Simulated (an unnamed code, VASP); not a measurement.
# BN: VASP beside the unnamed code

INCAR

```
SYSTEM = BN
  ALGO = Normal
  EDIFF = 1E-7
  ENCUT = 520
  GGA = PS
  ISIF = 2
  ISMEAR = 0
  LASPH = .TRUE.
  LCHARG = .FALSE.
  LREAL = .FALSE.
  LWAVE = .FALSE.
  NBANDS = 26
  NELM = 80
  PREC = Accurate
  SIGMA = 0.05
```

Contents of KPOINTS:

```
k-points
0
G
  6 6 10
  0 0 0
```

POSCAR

```
BN
1.0
    4.5302000000      0.0000000000      0.0000000000
    0.0000000000      4.5302000000      0.0000000000
    0.0000000000      0.0000000000      2.2335000000
B N
4 4
Direct
    0.1741337327      0.8258662673      0.5000000000
    0.3258662673      0.3258662673      0.0000000000
    0.6741337327      0.6741337327      0.0000000000
    0.8258662673      0.1741337327      0.5000000000
    0.8123909516      0.8123909516      0.5000000000
    0.3123909516      0.6876090484      0.0000000000
    0.6876090484      0.3123909516      0.0000000000
    0.1876090484      0.1876090484      0.5000000000
```

Input for the unnamed code:

```yaml
crystal:
  lattice:
    - [4.5302, 0.0, 0.0]
    - [0.0, 4.5302, 0.0]
    - [0.0, 0.0, 2.2335]
  atoms:
    - { symbol: B, position: [0.1741337327, 0.8258662673, 0.5] }
    - { symbol: B, position: [0.3258662673, 0.3258662673, 0.0] }
    - { symbol: B, position: [0.6741337327, 0.6741337327, 0.0] }
    - { symbol: B, position: [0.8258662673, 0.1741337327, 0.5] }
    - { symbol: "N", position: [0.8123909516, 0.8123909516, 0.5] }
    - { symbol: "N", position: [0.3123909516, 0.6876090484, 0.0] }
    - { symbol: "N", position: [0.6876090484, 0.3123909516, 0.0] }
    - { symbol: "N", position: [0.1876090484, 0.1876090484, 0.5] }
basis:
  ecutwfc: 520.0
kpoints:
  mp_grid: { grid: [6, 6, 10] }
hamiltonian:
  xc: pbesol
  pseudopotentials: { kind: paw, paw: { folder: soft_1 } }
scf:
  occupations: { method: gaussian, width: 0.05 }
output:
  forces: true
  stress: true
  eigenvalues: true
```

Alike in both runs: task single point; functional PBEsol; k mesh 6 × 6 × 10; occupations gaussian, width 0.05 eV; no spin polarisation.

|  | VASP | unnamed code |
| --- | --- | --- |
| version | VASP 6.6.1 | unnamed code |
| potentials or method | VASP PAW PBE potentials, release 64 (B, N) | scalar-relativistic, plane waves, PAW |
| plane-wave cutoff (eV) | 520 | 520 |
| valence electrons in the cell | 32 | 32 |

|  | VASP | unnamed code | unnamed code less VASP |
| --- | --- | --- | --- |
| gap on the k mesh at the Fermi level (eV) | 3.60 | 3.62 | +0.015 |
| least direct gap on the mesh (eV) | 4.80 | 4.81 | +0.008 |
| rms of the force components (eV/Å) | 0.872 | 0.842 | -0.0298 |

VASP's potentials were made for PBE, not for PBEsol, and the unnamed code warns of the same on its side. Atom by atom the forces differ by 0.032 eV/Å (rms over components). With one functional, cell and mesh, what is left measures potentials, basis and numerics.

Cost of the runs:

|  | VASP | unnamed code |
| --- | --- | --- |
| wall time | not given | 6.2 s |
| run on | 1 core | 2 threads |
| processor | Intel Xeon Platinum 8375C (Ice Lake) | Arm Neoverse N1 |
| launch command | `mpirun -np 1 vasp_std > vasp.out` | `dft run input.yaml --threads 2 --pin off --max-ram 4096MiB --backend cpu --events-out ev --progress --plain --runs-dir out` |

Each run was timed once on a host shared with other jobs, which can slow it. A run may also have computed things that aren't shown. The unnamed code was a development build.
